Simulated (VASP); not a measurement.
# LiAl15HN16 (a cell with a defect) in VASP: further runs

The runs below take LiAl15HN16 (a cell with a defect) through single point, with PBE, HSE06.

All numbers are computed with VASP 6.6.1; they aren't measurements. Logs are shortened: lines on timing, memory, paths and dates and some standing lists are left out, and cuts for length are marked.

## 1. The cell of the first run

The cell holds a defect, 33 atoms: a = 6.260 Å, b = 6.260 Å, c = 10.035 Å, α = 90.00°, β = 90.00°, γ = 120.00°.

## 2. Single point, PBE

Contents of INCAR:

```
SYSTEM = LiAl15HN16
  PREC = Accurate
  ENCUT = 650
  EDIFF = 1E-6
  ISMEAR = 0
  SIGMA = 0.01
  LREAL = Auto
  LASPH = .TRUE.
  NELM = 120
  ALGO = Normal
  ISIF = 2
  LWAVE = .FALSE.
  LCHARG = .FALSE.
  GGA = PE
  NBANDS = 86
  NELECT = 128.0
  GGA_COMPAT = .FALSE.
  ISYM = -1
```

Contents of KPOINTS:

```
explicit points
1
Reciprocal
  0.25000000   0.25000000   0.25000000 1
```

Contents of POSCAR:

```
LiAl15HN16
1.0
    6.2595139102      0.0000000601      0.0000000000
   -3.1297570100      5.4208980298      0.0000000000
    0.0000000000      0.0000000000     10.0348065900
Al Li N H
15 1 16 1
Direct
    0.3310944845      0.1691777220      0.2406905098
    0.3324024384      0.1670305728      0.7504909287
    0.1615398735      0.3361476704      1.0002121912
    0.3349701792      0.6688825330      0.2495100679
    0.1554268658      0.8196389586      0.5084998534
    0.3350292373      0.6727938407      0.7509386678
    0.1612307830      0.8322279191      0.9994753949
    0.8281222976      0.1636735354      0.2502110614
    0.6820641001      0.3453567771      0.5085416247
    0.8273452785      0.1650745344      0.7513752276
    0.6645193241      0.3364926850      1.0003633827
    0.8326895206      0.6663813448      0.2501294634
    0.6712075510      0.8308529872      0.5064671785
    0.8307244449      0.6683847564      0.7555658563
    0.6644624873      0.8335243653      1.0012474073
    0.1721914085      0.3250979598      0.4721427311
    0.3533099345      0.1487119201      0.4326498866
    0.1636463509      0.3336889149      0.1931680703
    0.3265807052      0.1696429588      0.9422591583
    0.1645604192      0.3361041708      0.7032946683
    0.3500800563      0.6939344887      0.4399201284
    0.1670652322      0.8327200128      0.1889606656
    0.3293679246      0.6691226763      0.9416880281
    0.1644310723      0.8336211330      0.6943496825
    0.8054394203      0.1494246534      0.4396014145
    0.6668140635      0.3334208008      0.1892167904
    0.8280696969      0.1688256305      0.9423669013
    0.6663780776      0.3352546735      0.6944048820
    0.8342595958      0.6669122561      0.4412060207
    0.6672974318      0.8306207038      0.1898598670
    0.8288466006      0.6686869407      0.9424726564
    0.6672857042      0.8327586363      0.6943471133
    0.4467660149      0.0564409032      0.4031741433
```

Potentials or basis: VASP PAW PBE potentials, release 64 (Al, Li_sv, N, H).

The run is started by

```sh
> cat potpaw_PBE.64/Al/POTCAR potpaw_PBE.64/Li_sv/POTCAR potpaw_PBE.64/N/POTCAR potpaw_PBE.64/H/POTCAR > POTCAR
> mpirun -np 1 vasp_std > vasp.out
```

OUTCAR:

```text
SYSTEM = LiAl15HN16
   PREC = Accurate
   ENCUT = 650
   EDIFF = 1E-6
   ISMEAR = 0
   LREAL = Auto
   LASPH = .TRUE.
   NELM = 120
   ISIF = 2
   GGA = PE
   NELECT = 128.0
   ISYM = -1

 ion  position               nearest neighbor table
   1  0.331  0.169  0.241-  18 1.86  26 1.89  22 1.90  17 1.94  33 2.05  16 2.88  11 3.01   3 3.03
                             7 3.03   4 3.12  12 3.13   8 3.13   8 3.13  12 3.14   4 3.15   5 3.29
   2  0.332  0.167  0.750-  20 1.89  24 1.89  28 1.90  19 1.92   5 3.07   9 3.08  11 3.09   7 3.09
                             6 3.10  10 3.10   3 3.11  14 3.13  14 3.13  10 3.16   6 3.16
   3  0.162  0.336  0.000-  19 1.89  23 1.90  27 1.90  18 1.94   1 3.03   4 3.08  10 3.09   8 3.09
                             6 3.10   7 3.11   2 3.11  11 3.11  15 3.13  15 3.13  11 3.15   7 3.15
   4  0.335  0.669  0.250-  22 1.90  30 1.90  18 1.90  21 1.92  16 2.91  15 3.07   3 3.08   8 3.09
                             7 3.10   1 3.12  12 3.12  12 3.14   1 3.15   5 3.16  13 3.16   8 3.17
   5  0.155  0.820  0.508-  24 1.87  29 1.87  21 1.88  17 1.95  33 1.98   9 2.97   6 3.01  14 3.04
                            13 3.07   2 3.07  12 3.13   4 3.16  13 3.19   1 3.29   9 3.29
   6  0.335  0.673  0.751-  24 1.88  20 1.89  32 1.89  23 1.91   5 3.01  13 3.06   7 3.08  10 3.08
                            15 3.08   3 3.10   2 3.10  14 3.12  14 3.14   2 3.16  10 3.18
   7  0.161  0.832  0.999-  23 1.89  31 1.89  22 1.90  19 1.92   1 3.03  14 3.03   6 3.08  12 3.08
                             2 3.09   4 3.10  11 3.11   3 3.11  15 3.11  15 3.15   3 3.15  11 3.15
   8  0.828  0.164  0.250-  26 1.90  25 1.90  30 1.90  18 1.91  16 2.91  15 3.07   4 3.09   3 3.09
                            11 3.10  12 3.13   1 3.13  12 3.13   1 3.13  13 3.14   9 3.14   4 3.17
   9  0.682  0.345  0.509-  28 1.87  29 1.87  25 1.88  17 1.95  33 1.97   5 2.97  10 3.01  14 3.04
                            13 3.07   2 3.08  12 3.12   8 3.14  13 3.19   1 3.29   5 3.29
  10  0.827  0.165  0.751-  28 1.88  32 1.89  20 1.89  27 1.92   9 3.01  13 3.05   6 3.08  15 3.09
                             3 3.09  11 3.09   2 3.10  14 3.12  14 3.14   2 3.16   6 3.18
  11  0.665  0.336  0.000-  27 1.89  31 1.89  26 1.90  19 1.92   1 3.01  14 3.04  12 3.08  10 3.09
                             2 3.09   8 3.10   7 3.11  15 3.11   3 3.11   3 3.15  15 3.15   7 3.15
  12  0.833  0.666  0.250-  30 1.89  26 1.91  22 1.91  29 1.92  11 3.08   7 3.08  15 3.09  13 3.12
                             4 3.12   9 3.12   8 3.13   1 3.13   5 3.13   8 3.13   1 3.14   4 3.14
  13  0.671  0.831  0.506-  25 1.86  21 1.87  32 1.89  29 1.89  14 3.05  10 3.05   6 3.06   5 3.07
                             9 3.07  12 3.12   8 3.14   4 3.16   9 3.19   5 3.19
  14  0.831  0.668  0.756-  31 1.88  32 1.88  28 1.91  24 1.91   7 3.03   9 3.04   5 3.04  11 3.04
                            13 3.05  15 3.05   6 3.12  10 3.12   2 3.13   2 3.13  10 3.14   6 3.14
  15  0.664  0.834  0.001-  31 1.88  30 1.89  27 1.91  23 1.91  14 3.05   4 3.07   8 3.07   6 3.08
                            10 3.09  12 3.09  11 3.11   7 3.11   3 3.13   3 3.13   7 3.15  11 3.15
  16  0.172  0.325  0.472-  17 1.98  25 2.02  21 2.03   1 2.88   8 2.91   4 2.91
  17  0.353  0.149  0.433-  33 1.05   1 1.94   9 1.95   5 1.95  16 1.98
  18  0.164  0.334  0.193-   1 1.86   4 1.90   8 1.91   3 1.94
  19  0.327  0.170  0.942-   3 1.89   7 1.92  11 1.92   2 1.92
  20  0.165  0.336  0.703-   6 1.89   2 1.89  10 1.89
  21  0.350  0.694  0.440-  13 1.87   5 1.88   4 1.92  16 2.03
  22  0.167  0.833  0.189-   1 1.90   4 1.90   7 1.90  12 1.91
  23  0.329  0.669  0.942-   7 1.89   3 1.90  15 1.91   6 1.91
  24  0.164  0.834  0.694-   5 1.87   6 1.88   2 1.89  14 1.91
  25  0.805  0.149  0.440-  13 1.86   9 1.88   8 1.90  16 2.02
  26  0.667  0.333  0.189-   1 1.89  11 1.90   8 1.90  12 1.91
  27  0.828  0.169  0.942-  11 1.89   3 1.90  15 1.91  10 1.92
  28  0.666  0.335  0.694-   9 1.87  10 1.88   2 1.90  14 1.91
  29  0.834  0.667  0.441-   5 1.87   9 1.87  13 1.89  12 1.92
  30  0.667  0.831  0.190-  12 1.89  15 1.89   4 1.90   8 1.90
  31  0.829  0.669  0.942-  14 1.88  15 1.88   7 1.89  11 1.89
  32  0.667  0.833  0.694-  14 1.88  13 1.89   6 1.89  10 1.89
  33  0.447  0.056  0.403-  17 1.05   9 1.97   5 1.98   1 2.05

IMPORTANT INFORMATION: All symmetrisations will be switched off!
NOSYMM: (Re-)initialisation of all symmetry stuff for point group C_1.

----------------------------------------------------------------------------------------

                                     Primitive cell

  volume of cell :     340.5029

  direct lattice vectors                    reciprocal lattice vectors
     6.259513910  0.000000060  0.000000000     0.159756813  0.092235641  0.000000000
    -3.129757010  5.420898030  0.000000000    -0.000000002  0.184471279  0.000000000
     0.000000000  0.000000000 10.034806590     0.000000000  0.000000000  0.099653141

  length of vectors
     6.259513910  6.259513910 10.034806590     0.184471279  0.184471279  0.099653141

  position of ions in fractional coordinates (direct lattice)
     0.331094484  0.169177722  0.240690510
     0.332402438  0.167030573  0.750490929
     0.161539873  0.336147670  0.000212191
     0.334970179  0.668882533  0.249510068
     0.155426866  0.819638959  0.508499853
     0.335029237  0.672793841  0.750938668
[... 25 lines left out ...]
     0.667285704  0.832758636  0.694347113
     0.446766015  0.056440903  0.403174143

  ion indices of the primitive-cell ions
   primitive index   ion index
                 1           1
                 2           2
                 3           3
                 4           4
                 5           5
                 6           6
[... 25 lines left out ...]
                32          32
                33          33

----------------------------------------------------------------------------------------

 KPOINTS: explicit points

Read explicit list of k-points.

 Found      1 k-points:

 Following reciprocal coordinates:
            Coordinates               Weight
  0.250000  0.250000  0.250000      1.000000
   k-points           NKPTS =      1   k-points in BZ     NKDIM =      1   number of bands    NBANDS=     86
   number of dos      NEDOS =    301   number of ions     NIONS =     33
   total plane-waves  NPLWV = 244944
   dimension x,y,z NGX =    54 NGY =   54 NGZ =   84
   dimension x,y,z NGXF=   108 NGYF=  108 NGZF=  168
   ions per type =              15   1  16   1
   NGX,Y,Z   is equivalent  to a cutoff of  14.34, 14.34, 13.92 a.u.
   NGXF,Y,Z  is equivalent  to a cutoff of  28.68, 28.68, 27.83 a.u.
 SYSTEM =  LiAl15HN16
   PREC   = accura    normal or accurate (medium, high low for compatibility)
   ISTART =      0    job   : 0-new  1-cont  2-samecut
   ICHARG =      2    charge: 1-file 2-atom 10-const
   ISPIN  =      1    spin polarized calculation?
   LNONCOLLINEAR =      F non collinear calculations
   LSORBIT =      F    spin-orbit coupling
   LASPH  =      T    aspherical Exc in radial PAW
   ENCUT  =  650.0 eV  47.77 Ry    6.91 a.u.  13.01 13.01 20.86*2*pi/ulx,y,z
   NELM   =    120;   NELMIN=  2; NELMDL= -5     # of ELM steps
   EDIFF  = 0.1E-05   stopping-criterion for ELM
   LREAL  =      T    real-space projection
   EDIFFG = 0.1E-04   stopping-criterion for IOM
   NSW    =      0    number of steps for IOM
   IBRION =     -1    ionic relax: 0-MD 1-quasi-New 2-CG
   NFREE  =      0    steps in history (QN), initial steepest desc. (CG)
   ISIF   =      2    stress and relaxation
   ISYM   =     -1    0-nonsym 1-usesym 2-fastsym
   POTIM  = 0.5000    time-step for ionic-motion
   TEBEG  =    0.0;   TEEND  =   0.0 temperature during run
   PSTRESS=    0.0 pullay stress
   NELECT =     128.0000    total number of electrons
   NUPDOWN=      -1.0000    fix difference up-down
   EMIN   =  10.00;   EMAX   =-10.00  energy-range for DOS
   EFERMI =   0.00;   METHOD = LEGACY
   ISMEAR =     0;   SIGMA  =   0.01  broadening in eV -4-tet -1-fermi 0-gaus
   EFERMI_NEDOS =   21; number of points for ismear=-14 and -15
   IALGO  =     38    algorithm
   IMIX   =      4    mixing-type and parameters
     AMIX     =   0.40;   BMIX     =  1.00
     AMIX_MAG =   1.60;   BMIX_MAG =  1.00
  volume/ion in A,a.u.               =      10.32        69.63
  Fermi-wavevector in a.u.,A,eV,Ry     =   1.181511  2.232733 18.993310  1.395969
  Thomas-Fermi vector in A             =   2.317783
   LORBIT       =      0    0 simple, 1 ext, 2 COOP (PROOUT), +10 PAW based schemes
   GGA     = PE    functional components
   LHFCALC =     F    Hartree Fock is set to
   AEXX    =    0.0000 exact exchange contribution
   IVDW    =     0    specifies the selected vdW correction
   LEPSILON=     F    determine dielectric tensor
   LRPA    =     F    only Hartree local field effects (RPA)
 non-spin polarized calculation
 Gauss-broadening in eV      SIGMA  =   0.01
  energy-cutoff  :      650.00
  volume of cell :      340.50
 maximum number of plane-waves:     12841
 NGX is ok and might be reduce to    54

 number of electron     128.0000005 magnetization

 Free energy of the ion-electron system (eV)
  ---------------------------------------------------
  ext. energy  EPLUGINS =         0.00000000
  ---------------------------------------------------
  free energy    TOTEN  =      -243.74391682 eV

  energy without entropy =     -243.74391682  energy(sigma->0) =     -243.74391682

 E-fermi :   5.4246     XC(G=0): -10.7229

 val. band max:        5.2548297941   @ k =   0.2500   0.2500   0.2500
 cond. band min:       5.5587880184   @ k =   0.2500   0.2500   0.2500
 fundamental gap:      0.3039582243
 Fermi energy:         5.4246318592

 k-point     1 :       0.2500    0.2500    0.2500
  band No.  band energies     occupation
      1     -37.7018      2.00000
      2      -9.9287      2.00000
      3      -8.7658      2.00000
      4      -8.4097      2.00000
      5      -8.1684      2.00000
      6      -8.1159      2.00000
[... 68 lines left out ...]
     75      12.5000      0.00000
     76      12.6914      0.00000
 [bands above 76 left out]

------------------------ aborting loop because EDIFF is reached ----------------------------------------

  FORCE on cell =-STRESS in cart. coord.  units (eV):
  Direction    XX          YY          ZZ          XY          YZ          ZX
  --------------------------------------------------------------------------------------
  -------------------------------------------------------------------------------------
  Total       -2.3133249     -9.7866793     -1.9797864     -6.7266650      1.1649519     -0.3287552
  in kB      -10.8849480    -46.0495177     -9.3155404    -31.6511522      5.4814785     -1.5469005
  external PRESSURE =     -22.0833354 kB  Pullay stress =       0.0000000 kB

 VOLUME and BASIS-vectors are now :
 -----------------------------------------------------------------------------
  energy-cutoff  :      650.00
  volume of cell :      340.50
      direct lattice vectors                 reciprocal lattice vectors
     6.259513910  0.000000060  0.000000000     0.159756813  0.092235641  0.000000000
    -3.129757010  5.420898030  0.000000000    -0.000000002  0.184471279  0.000000000
     0.000000000  0.000000000 10.034806590     0.000000000  0.000000000  0.099653141

 POSITION                                       TOTAL-FORCE (eV/Angst)
 -----------------------------------------------------------------------------------
      1.54301      0.91710      2.41528         0.001737      0.005069      0.002825
      1.55791      0.90546      7.53103        -0.001290      0.003945     -0.006790
     -0.04090      1.82222      0.00213        -0.000058     -0.007553     -0.004466
      0.00331      3.62594      2.50379         0.000774     -0.003217      0.006927
     -1.59237      4.44318      5.10270         0.004055     -0.003527      0.005559
     -0.00856      3.64715      7.53552        -0.007186     -0.020080      0.011740
[... 25 lines left out ...]
      1.57055      4.51430      6.96764         0.001889     -0.000393     -0.008327
      2.61989      0.30596      4.04577         0.021174     -0.014245     -0.007767
 -----------------------------------------------------------------------------------
    total drift:                                0.033733     -0.020911     -0.025877

  FREE ENERGIE OF THE ION-ELECTRON SYSTEM (eV)
  ---------------------------------------------------
  free  energy   TOTEN  =      -243.7439168197 eV

  energy  without entropy=     -243.7439168197  energy(sigma->0) =     -243.74391682
```

It took 2.1 min on 1 thread of AMD EPYC 7R43 (Zen 3), shared host; peak memory 0.49 GiB.

What came out:

```yaml
Free_energy: -243.7439 eV
Largest_force: 0.027 eV/Å
```

Forces in eV/Å, atoms in the order of the input:
```
Al   0.002  0.005  0.003
Al  -0.001  0.004 -0.007
Al   0.000 -0.008 -0.004
Al   0.001 -0.003  0.007
Al   0.004 -0.004  0.006
Al  -0.007 -0.020  0.012
Al   0.011  0.004  0.001
Al   0.003  0.002 -0.010
Al  -0.008  0.009 -0.001
Al   0.014  0.016  0.011
Al   0.004 -0.006 -0.004
Al  -0.004  0.002  0.003
Al  -0.005 -0.004  0.013
Al   0.010  0.006  0.006
Al  -0.007 -0.005 -0.007
Li   0.007 -0.002  0.001
N   -0.018  0.013  0.008
N   -0.005 -0.001  0.008
N    0.002 -0.001  0.003
N    0.003 -0.002 -0.005
N    0.003  0.014 -0.004
N   -0.004 -0.001 -0.001
N    0.001  0.007  0.003
N   -0.003  0.002 -0.003
N   -0.011 -0.010 -0.006
N   -0.002  0.000  0.000
N   -0.003 -0.004  0.001
N   -0.003  0.001 -0.004
N   -0.002 -0.002 -0.005
N   -0.002  0.001 -0.001
N   -0.003  0.002 -0.007
N    0.002  0.000 -0.008
H    0.021 -0.014 -0.008
```

Caveat: the cell carries a net charge on a neutralising background, which shifts energy and pressure; the cell is charged against a uniform background, so pressure and absolute levels hang on convention.

## 3. Single point, PBE

Contents of INCAR:

```
ALGO = Normal ; EDIFF = 1E-6
ENCUT = 650 ; GGA = PE
GGA_COMPAT = False ; ISIF = 2
ISMEAR = 0 ; ISYM = -1
LASPH = True ; LCHARG = False
LREAL = Auto ; LWAVE = False
NBANDS = 86 ; NELECT = 130.0
NELM = 120 ; PREC = Accurate
SIGMA = 0.01
```

KPOINTS is that of step 2.

Contents of POSCAR:

```
LiAl15HN16
1.0
    6.2595139128      0.0000000578      0.0000000000
   -3.1297570064      5.4208980350      0.0000000000
    0.0000000000      0.0000000000     10.0348065929
Al Li N H
15 1 16 1
Direct
    0.3278852461      0.1709487830      0.2427576860
    0.3305675107      0.1682952497      0.7506007914
    0.1637852407      0.3350693997      0.9961476566
    0.3297331464      0.6664402803      0.2547798633
    0.1546838356      0.8157683090      0.5046182091
    0.3300276967      0.6607137961      0.7488475315
    0.1645838975      0.8334003053      1.0003299583
    0.8323907505      0.1690746238      0.2546820513
    0.6836175165      0.3445480126      0.5046914459
    0.8379262837      0.1686288442      0.7489243596
    0.6655134019      0.3343742011      1.0003227209
    0.8305928467      0.6681871725      0.2507664725
    0.6611702914      0.8376185900      0.4998169596
    0.8304185725      0.6685909171      0.7518420891
    0.6634601366      0.8353015466      1.0013589272
    0.1682756696      0.3304595718      0.5032060865
    0.3504644320      0.1486433810      0.4319395423
    0.1639013169      0.3350768490      0.1872089631
    0.3315931307      0.1673345487      0.9423806769
    0.1679970456      0.3305463812      0.7016682659
    0.3354844403      0.6802517781      0.4386056655
    0.1636474799      0.8325560204      0.1887295781
    0.3312163569      0.6714227769      0.9408168021
    0.1647534818      0.8311176749      0.6928088887
    0.8183909240      0.1631936456      0.4385299048
    0.6662377047      0.3351000297      0.1887179463
    0.8273646122      0.1675693306      0.9408520369
    0.6678950857      0.3342284702      0.6928337313
    0.8290051041      0.6700510932      0.4404117050
    0.6655484157      0.8332551402      0.1897895908
    0.8295203446      0.6693624695      0.9409427523
    0.6660720714      0.8325302798      0.6918974063
    0.4454247283      0.0544919778      0.4048553009
```

Potentials or basis: VASP PAW PBE potentials, release 64 (Al, Li_sv, N, H).

The run is started by

```sh
> cat potpaw_PBE.64/Al/POTCAR potpaw_PBE.64/Li_sv/POTCAR potpaw_PBE.64/N/POTCAR potpaw_PBE.64/H/POTCAR > POTCAR
> mpirun -np 1 vasp_std > vasp.out
```

Wall time 1.9 min (1 thread of AMD EPYC 7R43 (Zen 3), shared host); peak memory 0.49 GiB.

Results (log left out):

```
Free energy   : -232.2336 eV
Largest force : 0.043 eV/Å
```

Forces on the atoms (eV/Å):
```
Al   0.005 -0.006  0.007
Al  -0.001  0.002 -0.001
Al   0.006  0.004 -0.008
Al   0.005  0.004  0.001
Al  -0.009 -0.016  0.009
Al   0.001  0.009  0.008
Al  -0.001 -0.007 -0.003
Al   0.004 -0.001  0.005
Al   0.000  0.003  0.004
Al   0.000  0.005  0.004
Al   0.009 -0.005  0.001
Al  -0.003  0.001 -0.007
Al   0.008  0.003  0.001
Al  -0.006  0.000  0.000
Al   0.005 -0.004 -0.001
Li   0.019 -0.014 -0.016
N   -0.032  0.029  0.002
N   -0.002 -0.001  0.002
N   -0.001  0.000 -0.003
N   -0.006  0.003  0.017
N   -0.004  0.016 -0.002
N   -0.001 -0.003  0.001
N   -0.002  0.001 -0.002
N    0.003  0.002 -0.005
N   -0.011 -0.003 -0.003
N   -0.001 -0.001  0.000
N   -0.003  0.000 -0.001
N    0.000 -0.003 -0.003
N   -0.004  0.004  0.000
N    0.000 -0.002  0.000
N   -0.002  0.001  0.000
N    0.001  0.000 -0.006
H    0.021 -0.021 -0.002
```

Levels at points of the mesh, in eV from the Fermi level:
| k point | band 62 | band 63 | band 64 | band 65 | band 66 | band 67 | band 68 | band 69 |
| --- | --- | --- | --- | --- | --- | --- | --- | --- |
| (0.25, 0.25, 0.25) | -1.01 | -0.68 | -0.58 | -0.14 | 4.91 | 5.48 | 5.60 | 5.69 |

Caveat: the cell carries a net charge on a neutralising background, which shifts energy and pressure; the cell is charged against a uniform background, so pressure and absolute levels hang on convention.

(Part 1 of 2 ends here.)
